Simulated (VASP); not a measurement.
# Si12HO24 (a cell with a defect) in VASP: a series of runs, part 2 of 2

VASP 6.6.1.

## Step 3: Single point, PBE

Input file INCAR:

```
SYSTEM = Si12HO24
  PREC = Accurate
  ENCUT = 520
  EDIFF = 1E-6
  ISMEAR = -1
  SIGMA = 0.01
  LREAL = Auto
  LASPH = .TRUE.
  NELM = 120
  ALGO = Normal
  ISIF = 2
  LWAVE = .FALSE.
  LCHARG = .TRUE.
  GGA = PE
  LELF = .TRUE.
  LVHAR = .TRUE.
  NELECT = 194.0
  NBANDS = 120
  GGA_COMPAT = .FALSE.
```

Input file KPOINTS:

```
regular mesh
0
G
  1 1 1
  0 0 0
```

Input file POSCAR:

```
Si12HO24
1.0
   -2.5104095100      4.3481568300      5.5092742100
    5.0208190300      0.0000000000      5.5092742100
    5.0208190300      8.6963136500      0.0000000000
Si O H
12 24 1
Direct
    0.4448423863      0.8989536779      0.0327914276
    0.9038488642      0.4313800098      0.2841034129
    0.0180371596      0.0012131075      0.2533122298
    0.4789309188      0.4960158338      0.0089768214
    0.0862580039      0.5815484729      0.4535254626
    0.5956339275      0.0746186065      0.2148194448
    0.4096775762      0.9364498296      0.5475884197
    0.8860092018      0.4416923649      0.7850738040
   -0.0004177347      0.0103371901      0.7680332891
    0.4956122472      0.5067722393      0.5085158379
    0.0820374997      0.5821706810      0.9521681736
    0.5883832687      0.0837361174      0.7172224373
    0.0531475279      0.4881745930      0.3415557825
    0.5356485761      0.9486365926      0.1442427258
    0.0598664895      0.8163356773      0.3945905418
    0.5641172459      0.3054384918      0.1278227522
    0.2011985286      0.0067508231      0.1149119367
    0.6765269349      0.5173276001      0.3623393675
    0.3062587677      0.4831170800      0.4757232793
    0.8230587137      0.9867894840      0.2209603643
    0.3827620495      0.6810512182      0.0792853855
    0.9520883725      0.1959686599      0.3163070643
    0.4535809883      0.0640331096      0.3800882605
    0.9290943548      0.5336151951      0.1109211414
    0.0324486588      0.5102692902      0.8358832760
    0.5593125103      0.9590223340      0.6230357720
    0.0655883229      0.8176474382      0.8935575462
    0.5618874433      0.3172978750      0.6342637234
    0.1836094462      0.0273444755      0.6237411104
    0.6569958444      0.5221671002      0.8590345671
    0.3027417002      0.4635421766      0.9634396764
    0.8179520750      1.0003070310      0.7194830304
    0.4391760290      0.7050726977      0.5622686746
    0.9373712505      0.2033784672      0.8288213932
    0.4260003062      0.0690861418      0.8720406329
    0.9240464261      0.5289435133      0.6086437811
    0.6539976898     -0.1985965055      0.9599987781
```

Potentials or basis: VASP PAW PBE potentials, release 64 (Si, O, H).

The run is started by

```console
> cat potpaw_PBE.64/Si/POTCAR potpaw_PBE.64/O/POTCAR potpaw_PBE.64/H/POTCAR > POTCAR
> mpirun -np 1 vasp_gam > vasp.out
```

OUTCAR:

```text
SYSTEM = Si12HO24
   PREC = Accurate
   ENCUT = 520
   EDIFF = 1E-6
   ISMEAR = -1
   LREAL = Auto
   LASPH = .TRUE.
   NELM = 120
   ISIF = 2
   GGA = PE
   NELECT = 194.0

 ion  position               nearest neighbor table
   1  0.445  0.899  0.033-  37 1.54  14 1.67  35 1.70  21 1.70  17 1.77  12 2.97   4 3.02
   2  0.904  0.431  0.284-  22 1.61  24 1.62  18 1.63  13 1.63  11 3.10  10 3.13   5 3.13   3 3.14

   3  0.018  0.001  0.253-  17 1.59  20 1.63  22 1.64  15 1.65   5 3.09   2 3.14
   4  0.479  0.496  0.009-  21 1.61  16 1.62  31 1.64  30 1.64   1 3.02  11 3.03   8 3.11
   5  0.086  0.582  0.454-  15 1.62  13 1.62  19 1.63  36 1.63   3 3.09   8 3.12  10 3.13   2 3.13

   6  0.596  0.075  0.215-  14 1.59  20 1.62  16 1.63  23 1.63   7 3.10
   7  0.410  0.936  0.548-  23 1.61  26 1.62  29 1.62  33 1.63  12 3.10   6 3.10   9 3.12
   8  0.886  0.442  0.785-  30 1.62  25 1.62  36 1.63  34 1.63   9 3.10   4 3.11   5 3.12  11 3.14

   9  1.000  0.010  0.768-  32 1.62  34 1.62  27 1.62  29 1.63  11 3.09   8 3.10   7 3.12  12 3.12

  10  0.496  0.507  0.509-  28 1.61  18 1.62  33 1.62  19 1.63   5 3.13   2 3.13
  11  0.082  0.582  0.952-  24 1.62  25 1.62  31 1.62  27 1.63   4 3.03   9 3.09   2 3.10   8 3.14

  12  0.588  0.084  0.717-  35 1.61  32 1.63  26 1.63  28 1.64   1 2.97   7 3.10   9 3.12
  13  0.053  0.488  0.342-   5 1.62   2 1.63
  14  0.536  0.949  0.144-   6 1.59   1 1.67
  15  0.060  0.816  0.395-   5 1.62   3 1.65
  16  0.564  0.305  0.128-   4 1.62   6 1.63
  17  0.201  0.007  0.115-   3 1.59   1 1.77
  18  0.677  0.517  0.362-  10 1.62   2 1.63
[... 16 lines left out ...]
  35  0.426  0.069  0.872-  12 1.61   1 1.70
  36  0.924  0.529  0.609-   8 1.63   5 1.63
  37  0.654  0.801  0.960-   1 1.54

  LATTYP: Found a base centered monoclinic cell.
 ALAT       =    12.1085520629
 B/A-ratio  =     0.7181959996
 C/A-ratio  =     0.8293013073
 COS(beta)  =    -0.4146506542

  Lattice vectors:

 A1 = (   2.5104095100,  -4.3481568300,  -5.5092742100)
 A2 = (  -5.0208190300,   0.0000000000,  -5.5092742100)
 A3 = (   5.0208190300,   8.6963136500,   0.0000000000)

Analysis of symmetry for initial positions (statically):
[... 198 lines left out ...]
   AEXX    =    0.0000 exact exchange contribution
   IVDW    =     0    specifies the selected vdW correction
   LEPSILON=     F    determine dielectric tensor
   LRPA    =     F    only Hartree local field effects (RPA)
 non-spin polarized calculation
  energy-cutoff  :      520.00
  volume of cell :      481.10
 maximum number of plane-waves:      6470
 NGX is ok and might be reduce to    54

 number of electron     193.9999998 magnetization

 Free energy of the ion-electron system (eV)
  ---------------------------------------------------
  ext. energy  EPLUGINS =         0.00000000
  ---------------------------------------------------
  free energy    TOTEN  =      -281.77512435 eV

  energy without entropy =     -281.77512435  energy(sigma->0) =     -281.77512435

 E-fermi :   2.7817     XC(G=0):  -8.9901

 val. band max:        2.5311183548   @ k =   0.0000   0.0000   0.0000
 cond. band min:       6.5311869816   @ k =   0.0000   0.0000   0.0000
 fundamental gap:      4.0000686268
 Fermi energy:         2.7817105380

 k-point     1 :       0.0000    0.0000    0.0000
  band No.  band energies     occupation
      1     -18.6995      2.00000
      2     -18.2691      2.00000
      3     -18.2244      2.00000
      4     -17.9173      2.00000
      5     -17.8499      2.00000
      6     -17.7008      2.00000
[... 101 lines left out ...]
    108       9.9015      0.00000
    109       9.9752      0.00000
 [bands above 109 left out]

------------------------ aborting loop because EDIFF is reached ----------------------------------------

  FORCE on cell =-STRESS in cart. coord.  units (eV):
  Direction    XX          YY          ZZ          XY          YZ          ZX
  --------------------------------------------------------------------------------------
  -------------------------------------------------------------------------------------
  Total        9.0081570     14.2255495     13.0035672      3.0053445     -0.6139643      1.3598031
  in kB       29.9993871     47.3745923     43.3050897     10.0085392     -2.0446528      4.5284801
  external PRESSURE =      40.2263564 kB  Pullay stress =       0.0000000 kB

 VOLUME and BASIS-vectors are now :
 -----------------------------------------------------------------------------
  energy-cutoff  :      520.00
  volume of cell :      481.10
      direct lattice vectors                 reciprocal lattice vectors
    -2.510409510  4.348156830  5.509274210    -0.099585346  0.057495626  0.090756056
     5.020819030  0.000000000  5.509274210     0.099585346 -0.057495626  0.090756056
     5.020819030  8.696313650  0.000000000     0.049792673  0.086243439 -0.045378028

 POSITION                                       TOTAL-FORCE (eV/Angst)
 -----------------------------------------------------------------------------------
      3.56139      2.21941      7.40334         0.026269      0.015865      0.004446
      1.32328      6.40073      7.35614         0.017009     -0.003307      0.002220
      1.23265      2.28131      0.10606         0.038417      0.034812     -0.010995
      1.33316      2.16053      5.37125        -0.031176     -0.010045     -0.026533
      4.98038      4.31906      3.67913        -0.019166      0.012908     -0.016774
     -0.04207      4.45805      3.69260         0.004568      0.012029      0.002692
[... 29 lines left out ...]
      3.39189      9.31086      8.00492        -0.012772     -0.000615      0.007360
      7.20188     11.19213      8.01820         0.008000     -0.004753      0.004191
 -----------------------------------------------------------------------------------
    total drift:                               -0.001143      0.008506      0.007093

  FREE ENERGIE OF THE ION-ELECTRON SYSTEM (eV)
  ---------------------------------------------------
  free  energy   TOTEN  =      -281.7751243484 eV

  energy  without entropy=     -281.7751243484  energy(sigma->0) =     -281.77512435
```

OSZICAR:

```text
N       E                     dE             d eps       ncg     rms          rms(c)
DAV:   1     0.181825019478E+04    0.18183E+04   -0.11696E+05   248   0.158E+03
DAV:   2    -0.168565027313E+03   -0.19868E+04   -0.19391E+04   312   0.382E+02
DAV:   3    -0.318384094452E+03   -0.14982E+03   -0.14904E+03   280   0.114E+02
DAV:   4    -0.321238290144E+03   -0.28542E+01   -0.28442E+01   288   0.172E+01
DAV:   5    -0.321301100115E+03   -0.62810E-01   -0.62757E-01   280   0.242E+00    0.499E+01
DAV:   6    -0.281844983458E+03    0.39456E+02   -0.17151E+02   272   0.363E+01    0.231E+01
DAV:   7    -0.281795132483E+03    0.49851E-01   -0.45215E+00   304   0.593E+00    0.875E+00
DAV:   8    -0.281730404966E+03    0.64728E-01   -0.33784E-01   280   0.220E+00    0.338E+00
DAV:   9    -0.281766158754E+03   -0.35754E-01   -0.13328E-01   288   0.165E+00    0.613E-01
DAV:  10    -0.281773709192E+03   -0.75504E-02   -0.29387E-02   288   0.602E-01    0.391E-01
DAV:  11    -0.281774209315E+03   -0.50012E-03   -0.26701E-03   288   0.178E-01    0.242E-01
DAV:  12    -0.281775091221E+03   -0.88191E-03   -0.17797E-03   288   0.148E-01    0.542E-02
DAV:  13    -0.281775128096E+03   -0.36875E-04   -0.37485E-04   296   0.926E-02    0.402E-02
DAV:  14    -0.281775129701E+03   -0.16049E-05   -0.20045E-04   296   0.669E-02    0.280E-02
DAV:  15    -0.281775125997E+03    0.37040E-05   -0.35348E-05   288   0.231E-02    0.185E-02
DAV:  16    -0.281775124490E+03    0.15066E-05   -0.11501E-05   288   0.125E-02    0.837E-03
DAV:  17    -0.281775124348E+03    0.14188E-06   -0.20704E-06   192   0.927E-03
   1 F= -.28177512E+03 E0= -.28177512E+03  d E =-.682194E-11
```

stdout:

```text
POSCAR found type information on POSCAR SiO H
 POSCAR found :  3 types and      37 ions
 scaLAPACK will be used
 LDA part: xc-table for (Slater+PW92), standard interpolation
 POSCAR, INCAR and KPOINTS ok, starting setup
 FFT: planning ... GRIDC
 FFT: planning ... GRID_SOFT
 FFT: planning ... GRID
 WAVECAR not read
 entering main loop
 the old and the new charge density differ
 old charge density:   193.00000 new  194.00000
    0.499E+01
```

Run time: 2.5 min. Hardware: 1 thread of Intel Xeon 8481C, shared host; peak memory 0.51 GiB.

Results:

```
Free energy   : -281.7751 eV
Largest force : 0.060 eV/Å
```

Forces on the atoms (eV/Å):
```
Si   0.026  0.016  0.004
Si   0.017 -0.003  0.002
Si   0.038  0.035 -0.011
Si  -0.031 -0.010 -0.027
Si  -0.019  0.013 -0.017
Si   0.005  0.012  0.003
Si   0.005  0.007 -0.021
Si   0.004 -0.014  0.002
Si   0.007  0.012  0.009
Si   0.007  0.002  0.008
Si  -0.004 -0.010  0.001
Si  -0.028 -0.020  0.033
O    0.010 -0.006 -0.008
O   -0.008 -0.020 -0.011
O   -0.005 -0.022  0.007
O   -0.005 -0.017  0.000
O   -0.052 -0.007  0.028
O   -0.002  0.022 -0.005
O    0.014 -0.005  0.010
O    0.020 -0.007 -0.001
O    0.016  0.011  0.000
O   -0.018 -0.009 -0.002
O   -0.025 -0.011  0.016
O   -0.007  0.008  0.004
O    0.009 -0.003 -0.005
O    0.007  0.000 -0.005
O   -0.005 -0.018 -0.013
O   -0.016  0.009 -0.019
O   -0.010  0.018 -0.002
O    0.024  0.019 -0.017
O   -0.001  0.026  0.028
O    0.015  0.002  0.003
O   -0.004 -0.020  0.011
O   -0.008 -0.013 -0.003
O    0.028  0.011 -0.016
O   -0.013 -0.001  0.007
H    0.008 -0.005  0.004
```

Caveat: the k points lie up to 0.92 Å⁻¹ apart, too coarse for converged energies, forces and pressures; the cell carries a net charge on a neutralising background, which shifts energy and pressure; the cell is charged against a uniform background, so pressure and absolute levels hang on convention.

## Step 4: Single point, PBE

Input file INCAR:

```
ALGO = Normal ; EDIFF = 1E-6
ENCUT = 520 ; GGA = PE
GGA_COMPAT = False ; ISIF = 2
ISMEAR = -1 ; LASPH = True
LCHARG = False ; LREAL = Auto
LWAVE = False ; NBANDS = 120
NELECT = 192.0 ; NELM = 120
PREC = Accurate ; SIGMA = 0.01
```

Input file KPOINTS:

```
k-points
0
Gamma
  1 1 1
```

Input file POSCAR:

```
Si12HO24
1.0
   -2.5104095100      4.3481568300      5.5092742100
    5.0208190300      0.0000000000      5.5092742100
    5.0208190300      8.6963136500      0.0000000000
Si O H
12 24 1
Direct
    0.4103757213      0.9329093863      0.0358700269
    0.9106647058      0.4220048474      0.2927425507
    0.0045727027     -0.0050851113      0.2667946747
    0.5023383608      0.5008115623      0.0208176744
    0.1067539588      0.5638409071      0.4536518810
    0.6001577476      0.0719037362      0.2046377422
    0.4051681246      0.9284342194      0.5330141757
    0.9061294224      0.4340805070      0.7886323377
    0.0032751267     -0.0238658608      0.7537162871
    0.5066370528      0.4981034609      0.5173522736
    0.0992082407      0.5584825661      0.9609442974
    0.5902105324      0.0720131764      0.7017861002
    0.0745836794      0.4649276767      0.3448612350
    0.5746053958      0.9968146624      0.0765406643
    0.0685006085      0.8010046688      0.3932527906
    0.5741551125      0.3091937306      0.1450563511
    0.1886094634      0.0207988826      0.1217577374
    0.6909101357      0.5225275596      0.3743548710
    0.3265352954      0.4697950075      0.4752317466
    0.8225843570      0.9735633066      0.2212615928
    0.4481653322      0.6953513561      0.0771944156
    0.9363956193      0.1865595585      0.3303131773
    0.4370370183      0.0153436229      0.3571704781
    0.9398661570      0.5204300079      0.1171557963
    0.0687378103      0.4507966857      0.8537633898
    0.5575177785      0.9872759050      0.5851884452
    0.0657562658      0.7950812637      0.8843640827
    0.5726220006      0.3071753765      0.6458864023
    0.1797225947      0.0281316446      0.6144442562
    0.6837526110      0.5148317666      0.8710303836
    0.3206322592      0.4751649426      0.9792259106
    0.8132535156      0.9625678770      0.7199789961
    0.4326597743      0.6924486817      0.5798043459
    0.9111669021      0.1800828290      0.8303923596
    0.4345133147      0.0215240696      0.8602020654
    0.9504853811      0.5094942267      0.6148204531
    0.7920604184      0.1530707915      0.9080608635
```

Potentials or basis: VASP PAW PBE potentials, release 64 (Si, O, H).

The run is started by

```console
> cat potpaw_PBE.64/Si/POTCAR potpaw_PBE.64/O/POTCAR potpaw_PBE.64/H/POTCAR > POTCAR
> mpirun -np 1 vasp_gam > vasp.out
```

OUTCAR:

```text
EDIFF = 1E-6
   ENCUT = 520
   GGA = PE
   ISIF = 2
   ISMEAR = -1
   LASPH = True
   LREAL = Auto
   NELECT = 192.0
   NELM = 120
   PREC = Accurate

 ion  position               nearest neighbor table
   1  0.410  0.933  0.036-  17 1.62  21 1.63  35 1.63  14 1.65  12 3.11   6 3.11   4 3.12   3 3.14

   2  0.911  0.422  0.293-  18 1.63  22 1.63  13 1.63  24 1.63  11 3.10   5 3.10  10 3.11   3 3.12

   3  0.005  0.995  0.267-  22 1.62  15 1.63  17 1.64  20 1.64   2 3.12   6 3.12   5 3.12   1 3.14
[... 5 lines left out ...]
   6  0.600  0.072  0.205-  23 1.62  20 1.63  16 1.63  14 1.65   7 3.09   4 3.10   1 3.11   3 3.12

   7  0.405  0.928  0.533-  26 1.62  33 1.62  23 1.62  29 1.65   9 3.06   6 3.09  10 3.10  12 3.11
[... 393 lines left out ...]
  in kB      -32.1354503    -31.4240090    -32.8745359      1.0217068     -0.0136171     -1.5069185
  external PRESSURE =     -32.1446651 kB  Pullay stress =       0.0000000 kB

 VOLUME and BASIS-vectors are now :
 -----------------------------------------------------------------------------
  energy-cutoff  :      520.00
  volume of cell :      481.10
      direct lattice vectors                 reciprocal lattice vectors
    -2.510409510  4.348156830  5.509274210    -0.099585346  0.057495626  0.090756056
     5.020819030  0.000000000  5.509274210     0.099585346 -0.057495626  0.090756056
     5.020819030  8.696313650  0.000000000     0.049792673  0.086243439 -0.045378028

 POSITION                                       TOTAL-FORCE (eV/Angst)
 -----------------------------------------------------------------------------------
      3.83386      2.09631      7.40053         0.002845     -0.020190      0.008700
      1.30248      6.50549      7.34204         0.010628     -0.023581     -0.002769
      6.32334      2.34001      5.50645         0.002692      0.009506     -0.005902
      1.35793      2.36528      5.52663         0.005559      0.005635      0.023534
      4.84065      4.40928      3.69449        -0.004895     -0.001443     -0.022491
     -0.11818      4.38917      3.70257        -0.010619     -0.005669      0.004239
[... 29 lines left out ...]
      3.25887      9.47953      8.04343        -0.040816     -0.014436      0.015997
      3.33935     11.34079      5.20699         0.075949      0.172956     -0.101363
 -----------------------------------------------------------------------------------
    total drift:                                0.005974      0.000913      0.000477

  FREE ENERGIE OF THE ION-ELECTRON SYSTEM (eV)
  ---------------------------------------------------
  free  energy   TOTEN  =      -290.2655845408 eV

  energy  without entropy=     -290.2655845408  energy(sigma->0) =     -290.26558454
```

OSZICAR:

```text
N       E                     dE             d eps       ncg     rms          rms(c)
DAV:   1     0.175829688506E+04    0.17583E+04   -0.11564E+05   248   0.157E+03
DAV:   2    -0.183776597402E+03   -0.19421E+04   -0.18858E+04   304   0.378E+02
DAV:   3    -0.324145631442E+03   -0.14037E+03   -0.13961E+03   280   0.111E+02
DAV:   4    -0.326868729696E+03   -0.27231E+01   -0.27106E+01   288   0.166E+01
DAV:   5    -0.326929020450E+03   -0.60291E-01   -0.60220E-01   280   0.240E+00    0.490E+01
DAV:   6    -0.290148636988E+03    0.36780E+02   -0.16110E+02   272   0.353E+01    0.224E+01
DAV:   7    -0.290243617915E+03   -0.94981E-01   -0.46005E+00   312   0.612E+00    0.860E+00
DAV:   8    -0.290226336215E+03    0.17282E-01   -0.25464E-01   288   0.216E+00    0.338E+00
DAV:   9    -0.290258979883E+03   -0.32644E-01   -0.10569E-01   288   0.149E+00    0.548E-01
DAV:  10    -0.290264613496E+03   -0.56336E-02   -0.23593E-02   288   0.547E-01    0.336E-01
DAV:  11    -0.290265252216E+03   -0.63872E-03   -0.17911E-03   288   0.154E-01    0.189E-01
DAV:  12    -0.290265599398E+03   -0.34718E-03   -0.16078E-03   280   0.159E-01    0.497E-02
DAV:  13    -0.290265591535E+03    0.78623E-05   -0.32618E-04   312   0.856E-02    0.526E-02
DAV:  14    -0.290265586625E+03    0.49101E-05   -0.19201E-04   288   0.555E-02    0.326E-02
DAV:  15    -0.290265585271E+03    0.13543E-05   -0.15489E-05   288   0.241E-02    0.114E-02
DAV:  16    -0.290265584541E+03    0.73028E-06   -0.88329E-06   288   0.155E-02
   1 F= -.29026558E+03 E0= -.29026558E+03  d E =-.951305E-15
```

It took 2.1 min on 1 thread of Intel Xeon 8481C, shared host; peak memory 0.51 GiB.

What came out:

* Free energy: -290.2656 eV
* Largest force: 0.214 eV/Å

Forces on the atoms (eV/Å):
```
Si   0.003 -0.020  0.009
Si   0.011 -0.024 -0.003
Si   0.003  0.010 -0.006
Si   0.006  0.006  0.024
Si  -0.005 -0.001 -0.022
Si  -0.011 -0.006  0.004
Si   0.017 -0.024 -0.001
Si  -0.044 -0.015 -0.007
Si   0.030  0.002  0.035
Si   0.005 -0.010 -0.007
Si  -0.027 -0.007  0.011
Si  -0.021 -0.004  0.001
O    0.010 -0.024 -0.001
O    0.008 -0.011  0.017
O    0.004 -0.017 -0.011
O   -0.012 -0.005 -0.001
O    0.007  0.018 -0.002
O    0.004 -0.002 -0.001
O    0.001 -0.011  0.016
O    0.008  0.005  0.014
O    0.002 -0.015  0.007
O    0.002 -0.022  0.004
O   -0.010  0.007  0.009
O   -0.010 -0.002 -0.009
O    0.016  0.005  0.016
O   -0.001  0.007 -0.010
O   -0.019  0.013 -0.011
O    0.001 -0.032 -0.005
O   -0.022  0.007  0.027
O    0.004  0.027 -0.029
O    0.010  0.004  0.007
O    0.027 -0.013 -0.007
O   -0.006 -0.020 -0.013
O   -0.021  0.009  0.019
O   -0.006  0.009  0.013
O   -0.041 -0.014  0.016
H    0.076  0.173 -0.101
```

Levels at points of the mesh, in eV from the Fermi level:
```
           k point  band 93  band 94  band 95  band 96  band 97  band 98  band 99  band 100
(0.00, 0.00, 0.00)    -0.47    -0.43    -0.36    -0.34     5.10     7.17     7.49      7.75
```

Caveat: the k points lie up to 0.92 Å⁻¹ apart, too coarse for converged energies, forces and pressures; the cell carries a net charge on a neutralising background, which shifts energy and pressure; the cell is charged against a uniform background, so pressure and absolute levels hang on convention.
